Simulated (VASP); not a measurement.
# Y2Hf2F (P-3m1) in VASP: single point with PBE

Aim: the single point of Y2Hf2F with PBE.

Everything below comes from runs of VASP 6.6.1. Logs are shortened: lines on timing, memory, paths and dates and some standing lists are left out, and cuts for length are marked.

## Step 1: The cell of the first run

The structure is trigonal, space group P-3m1 (No. 164). Conventional cell: a = 3.420 Å, b = 3.420 Å, c = 11.010 Å, α = 90.00°, β = 90.00°, γ = 120.00°. Y (site symmetry 3m) has 3 F at 2.63 Å and 3 Hf at 3.23 Å and 6 Y at 3.42 Å within 3.5 Å. Within 4.1 Å of Hf (site symmetry 3m) lie 9 Hf at 3.12 to 3.42 Å and 3 Y at 3.23 Å. F (site symmetry -3m) has 6 Y at 2.63 Å and 6 F at 3.42 Å within 3.5 Å.

## Step 2: Single point, PBE

File INCAR:

```
SYSTEM = Y2Hf2F
PREC = Accurate ; ENCUT = 600
EDIFF = 1E-6 ; ISMEAR = 0
SIGMA = 0.2 ; LREAL = .FALSE.
LASPH = .TRUE. ; NELM = 120
ALGO = Normal ; ISIF = 2
LWAVE = .FALSE. ; LCHARG = .FALSE.
GGA = PE ; NBANDS = 32
GGA_COMPAT = .FALSE.
```

File KPOINTS:

```
Automatic mesh
0
G
  6 6 2
  0 0 0
```

File POSCAR:

```
Y2Hf2F
1.0
    3.4196558473      0.0000000000      0.0000000000
   -1.7098279236      2.9615088359      0.0000000000
    0.0000000000      0.0000000000     11.0097133147
Y Hf F
2 2 1
Direct
    0.3333333333      0.6666666667      0.1579296358
    0.6666666667      0.3333333333      0.8420703642
    0.6666666667      0.3333333333      0.3902170775
    0.3333333333      0.6666666667      0.6097829225
    0.0000000000      0.0000000000      0.0000000000
```

Potentials or basis: VASP PAW PBE potentials, release 64 (Y_sv, Hf_pv, F).

Launch:

```
$ cat potpaw_PBE.64/Y_sv/POTCAR potpaw_PBE.64/Hf_pv/POTCAR potpaw_PBE.64/F/POTCAR > POTCAR
$ mpirun -np 1 vasp_std > vasp.out
```

OUTCAR:

```text
SYSTEM = Y2Hf2F
   PREC = Accurate
   ENCUT = 600
   EDIFF = 1E-6
   ISMEAR = 0
   LREAL = .FALSE.
   LASPH = .TRUE.
   NELM = 120
   ISIF = 2
   GGA = PE

 ion  position               nearest neighbor table
   1  0.333  0.667  0.158-   5 2.63   5 2.63   5 2.63   3 3.23   3 3.23   3 3.23   2 4.00   2 4.00
                             2 4.00
   2  0.667  0.333  0.842-   5 2.63   5 2.63   5 2.63   4 3.23   4 3.23   4 3.23   1 4.00   1 4.00
                             1 4.00
   3  0.667  0.333  0.390-   4 3.12   4 3.12   4 3.12   1 3.23   1 3.23   1 3.23
   4  0.333  0.667  0.610-   3 3.12   3 3.12   3 3.12   2 3.23   2 3.23   2 3.23
   5  0.000  0.000  0.000-   1 2.63   2 2.63   1 2.63   2 2.63   2 2.63   1 2.63

  LATTYP: Found a hexagonal cell.
 ALAT       =     3.4196558473
 C/A-ratio  =     3.2195383999

  Lattice vectors:

 A1 = (   3.4196558473,   0.0000000000,   0.0000000000)
 A2 = (  -1.7098279236,   2.9615088359,   0.0000000000)
 A3 = (   0.0000000000,   0.0000000000,  11.0097133147)

Analysis of symmetry for initial positions (statically):
=====================================================================
 Subroutine PRICEL returns:
 Original cell was already a primitive cell.

 Routine SETGRP: Setting up the symmetry group for a
 hexagonal supercell.

 Subroutine GETGRP returns: Found 12 space group operations
 (whereof 12 operations were pure point group operations)
 out of a pool of 24 trial point group operations.

The static configuration has the point symmetry D_3d.

Analysis of symmetry for dynamics (positions and initial velocities):
=====================================================================
 Subroutine PRICEL returns:
 Original cell was already a primitive cell.

 Routine SETGRP: Setting up the symmetry group for a
 hexagonal supercell.

 Subroutine GETGRP returns: Found 12 space group operations
 (whereof 12 operations were pure point group operations)
 out of a pool of 24 trial point group operations.

The dynamic configuration has the point symmetry D_3d.

 Subroutine INISYM returns: Found 12 space group operations
 (whereof 12 operations are pure point group operations),
 and found     1 'primitive' translations

----------------------------------------------------------------------------------------

                                     Primitive cell

  volume of cell :     111.4991

  direct lattice vectors                    reciprocal lattice vectors
     3.419655847  0.000000000  0.000000000     0.292427088  0.168832858  0.000000000
    -1.709827924  2.961508836  0.000000000     0.000000000  0.337665715  0.000000000
     0.000000000  0.000000000 11.009713315     0.000000000  0.000000000  0.090828886

  length of vectors
     3.419655847  3.419655847 11.009713315     0.337665715  0.337665715  0.090828886

  position of ions in fractional coordinates (direct lattice)
     0.333333333  0.666666667  0.157929636
     0.666666667  0.333333333  0.842070364
     0.666666667  0.333333333  0.390217077
     0.333333333  0.666666667  0.609782923
     0.000000000  0.000000000  0.000000000

  ion indices of the primitive-cell ions
   primitive index   ion index
                 1           1
                 2           2
                 3           3
                 4           4
                 5           5

----------------------------------------------------------------------------------------

 KPOINTS: Automatic mesh

Automatic generation of k-mesh.
 Grid dimensions read from file:
 generate k-points for:    6    6    2

 Generating k-lattice:

  Cartesian coordinates                     Fractional coordinates (reciprocal lattice)
     0.048737848  0.028138810  0.000000000     0.166666667 -0.000000000  0.000000000
     0.000000000  0.056277619  0.000000000     0.000000000  0.166666667  0.000000000
     0.000000000  0.000000000  0.045414443     0.000000000  0.000000000  0.500000000

  Length of vectors
     0.056277619  0.056277619  0.045414443

  Shift w.r.t. Gamma in fractional coordinates (k-lattice)
     0.000000000  0.000000000  0.000000000

 Subroutine IBZKPT returns following result:
 ===========================================

 Found     14 irreducible k-points:

 Following reciprocal coordinates:
            Coordinates               Weight
  0.000000  0.000000  0.000000      1.000000
  0.166667  0.000000  0.000000      6.000000
  0.333333  0.000000  0.000000      6.000000
  0.500000  0.000000  0.000000      3.000000
  0.166667  0.166667  0.000000      6.000000
  0.333333  0.166667  0.000000     12.000000
  0.333333  0.333333  0.000000      2.000000
  0.000000  0.000000  0.500000      1.000000
  0.166667  0.000000  0.500000      6.000000
  0.333333  0.000000  0.500000      6.000000
  0.500000  0.000000  0.500000      3.000000
  0.166667  0.166667  0.500000      6.000000
  0.333333  0.166667  0.500000     12.000000
  0.333333  0.333333  0.500000      2.000000
   k-points           NKPTS =     14   k-points in BZ     NKDIM =     14   number of bands    NBANDS=     32
   number of dos      NEDOS =    301   number of ions     NIONS =      5
   total plane-waves  NPLWV =  70560
   dimension x,y,z NGX =    28 NGY =   28 NGZ =   90
   dimension x,y,z NGXF=    56 NGYF=   56 NGZF=  180
   ions per type =               2   2   1
   NGX,Y,Z   is equivalent  to a cutoff of  13.61, 13.61, 13.59 a.u.
   NGXF,Y,Z  is equivalent  to a cutoff of  27.22, 27.22, 27.18 a.u.
 SYSTEM =  Y2Hf2F
   PREC   = accura    normal or accurate (medium, high low for compatibility)
   ISTART =      0    job   : 0-new  1-cont  2-samecut
   ICHARG =      2    charge: 1-file 2-atom 10-const
   ISPIN  =      1    spin polarized calculation?
   LNONCOLLINEAR =      F non collinear calculations
   LSORBIT =      F    spin-orbit coupling
   LASPH  =      T    aspherical Exc in radial PAW
   ENCUT  =  600.0 eV  44.10 Ry    6.64 a.u.   6.83  6.83 21.99*2*pi/ulx,y,z
   NELM   =    120;   NELMIN=  2; NELMDL= -5     # of ELM steps
   EDIFF  = 0.1E-05   stopping-criterion for ELM
   LREAL  =      F    real-space projection
[... 7 lines left out ...]
   TEBEG  =    0.0;   TEEND  =   0.0 temperature during run
   PSTRESS=    0.0 pullay stress
   NELECT =      49.0000    total number of electrons
   NUPDOWN=      -1.0000    fix difference up-down
   EMIN   =  10.00;   EMAX   =-10.00  energy-range for DOS
   EFERMI =   0.00;   METHOD = LEGACY
   ISMEAR =     0;   SIGMA  =   0.20  broadening in eV -4-tet -1-fermi 0-gaus
   EFERMI_NEDOS =   21; number of points for ismear=-14 and -15
   IALGO  =     38    algorithm
   IMIX   =      4    mixing-type and parameters
     AMIX     =   0.40;   BMIX     =  1.00
     AMIX_MAG =   1.60;   BMIX_MAG =  1.00
  volume/ion in A,a.u.               =      22.30       150.49
  Fermi-wavevector in a.u.,A,eV,Ry     =   1.244657  2.352061 21.077754  1.549171
  Thomas-Fermi vector in A             =   2.378914
   LORBIT       =      0    0 simple, 1 ext, 2 COOP (PROOUT), +10 PAW based schemes
   GGA     = PE    functional components
   LHFCALC =     F    Hartree Fock is set to
   AEXX    =    0.0000 exact exchange contribution
   IVDW    =     0    specifies the selected vdW correction
   LEPSILON=     F    determine dielectric tensor
   LRPA    =     F    only Hartree local field effects (RPA)
 non-spin polarized calculation
 Gauss-broadening in eV      SIGMA  =   0.20
  energy-cutoff  :      600.00
  volume of cell :      111.50
 maximum number of plane-waves:      3753
 NGX is ok and might be reduce to    28

 number of electron      48.9999992 magnetization

 Free energy of the ion-electron system (eV)
  ---------------------------------------------------
  ext. energy  EPLUGINS =         0.00000000
  ---------------------------------------------------
  free energy    TOTEN  =       -38.77116563 eV

  energy without entropy =      -38.70506700  energy(sigma->0) =      -38.73811632

 E-fermi :   4.4187     XC(G=0): -10.4953

 val. band max:        4.3879143531   @ k =   0.1667   0.0000   0.5000
 cond. band min:       4.5660418601   @ k =   0.1667   0.0000   0.5000
 fundamental gap:      0.1781275070
 Fermi energy:         4.4187186276

 k-point     1 :       0.0000    0.0000    0.0000
  band No.  band energies     occupation
      1     -38.3212      2.00000
      2     -38.3092      2.00000
      3     -26.5809      2.00000
      4     -26.1950      2.00000
      5     -26.1950      2.00000
      6     -26.1876      2.00000
[... 24 lines left out ...]
     31       6.3998      0.00000
     32       6.4211      0.00000

 k-point     2 :       0.1667    0.0000    0.0000
  band No.  band energies     occupation
      1     -38.3003      2.00000
      2     -38.2900      2.00000
      3     -26.5594      2.00000
      4     -26.3051      2.00000
      5     -26.2189      2.00000
      6     -26.1772      2.00000
[... 24 lines left out ...]
     31       6.2056      0.00000
     32       6.5403      0.00000

 k-point     3 :       0.3333    0.0000    0.0000
  band No.  band energies     occupation
      1     -38.2580      2.00000
      2     -38.2517      2.00000
      3     -26.5311      2.00000
      4     -26.4551      2.00000
      5     -26.2687      2.00000
      6     -26.2639      2.00000
[... 24 lines left out ...]
     31       6.6251      0.00000
     32       6.8151      0.00000

 k-point     4 :       0.5000    0.0000    0.0000
  band No.  band energies     occupation
      1     -38.2360      2.00000
      2     -38.2331      2.00000
      3     -26.5352      2.00000
      4     -26.5283      2.00000
      5     -26.2855      2.00000
      6     -26.2736      2.00000
[... 304 lines left out ...]
     31       6.2422      0.00000
     32       6.4464      0.00000

 k-point    13 :       0.3333    0.1667    0.5000
  band No.  band energies     occupation
      1     -38.2363      2.00000
      2     -38.2329      2.00000
      3     -26.5199      2.00000
      4     -26.4880      2.00000
      5     -26.3499      2.00000
      6     -26.2551      2.00000
[... 24 lines left out ...]
     31       6.6500      0.00000
     32       6.8628      0.00000

 k-point    14 :       0.3333    0.3333    0.5000
  band No.  band energies     occupation
      1     -38.2244      2.00000
      2     -38.2244      2.00000
      3     -26.4800      2.00000
      4     -26.4800      2.00000
      5     -26.4265      2.00000
      6     -26.2681      2.00000
[... 24 lines left out ...]
     31       6.9185      0.00000
     32       7.1681      0.00000

------------------------ aborting loop because EDIFF is reached ----------------------------------------

  FORCE on cell =-STRESS in cart. coord.  units (eV):
  Direction    XX          YY          ZZ          XY          YZ          ZX
  --------------------------------------------------------------------------------------
  -------------------------------------------------------------------------------------
  Total       -0.3052584     -0.3052584      0.0328353     -0.0000000      0.0000000     -0.0000000
  in kB       -4.3863854     -4.3863854      0.4718241     -0.0000000      0.0000000     -0.0000000
  external PRESSURE =      -2.7669822 kB  Pullay stress =       0.0000000 kB

 VOLUME and BASIS-vectors are now :
 -----------------------------------------------------------------------------
  energy-cutoff  :      600.00
  volume of cell :      111.50
      direct lattice vectors                 reciprocal lattice vectors
     3.419655847  0.000000000  0.000000000     0.292427088  0.168832858  0.000000000
    -1.709827924  2.961508836  0.000000000     0.000000000  0.337665715  0.000000000
     0.000000000  0.000000000 11.009713315     0.000000000  0.000000000  0.090828886

 POSITION                                       TOTAL-FORCE (eV/Angst)
 -----------------------------------------------------------------------------------
     -0.00000      1.97434      1.73876         0.000000     -0.000000      0.023825
      1.70983      0.98717      9.27095        -0.000000      0.000000     -0.023825
      1.70983      0.98717      4.29618         0.000000     -0.000000     -0.001086
     -0.00000      1.97434      6.71354         0.000000      0.000000      0.001086
      0.00000      0.00000      0.00000        -0.000000      0.000000     -0.000000
 -----------------------------------------------------------------------------------
    total drift:                                0.000000     -0.000000      0.000000

  FREE ENERGIE OF THE ION-ELECTRON SYSTEM (eV)
  ---------------------------------------------------
  free  energy   TOTEN  =       -38.7711656332 eV

  energy  without entropy=      -38.7050670027  energy(sigma->0) =      -38.73811632
```

Run time: 2.4 min. Hardware: 1 thread of Intel Xeon (Emerald Rapids), shared host; peak memory 0.29 GiB.

What came out:

```
Free energy            : -38.7712 eV
Pressure               : -0.3 GPa
Largest force          : 0.024 eV/Å
Band gap on the k mesh : zero (an odd number of electrons rules out a gap without spin polarisation)
```

Forces in eV/Å, atoms in the order of the input:
```
Y    0.000  0.000  0.024
Y    0.000  0.000 -0.024
Hf   0.000  0.000 -0.001
Hf   0.000  0.000  0.001
F    0.000  0.000  0.000
```

Caveat: spin-orbit coupling is left out, which moves the levels of the heavy elements.

The gap in the log of VASP goes by the Fermi energy; the results here count the filled bands.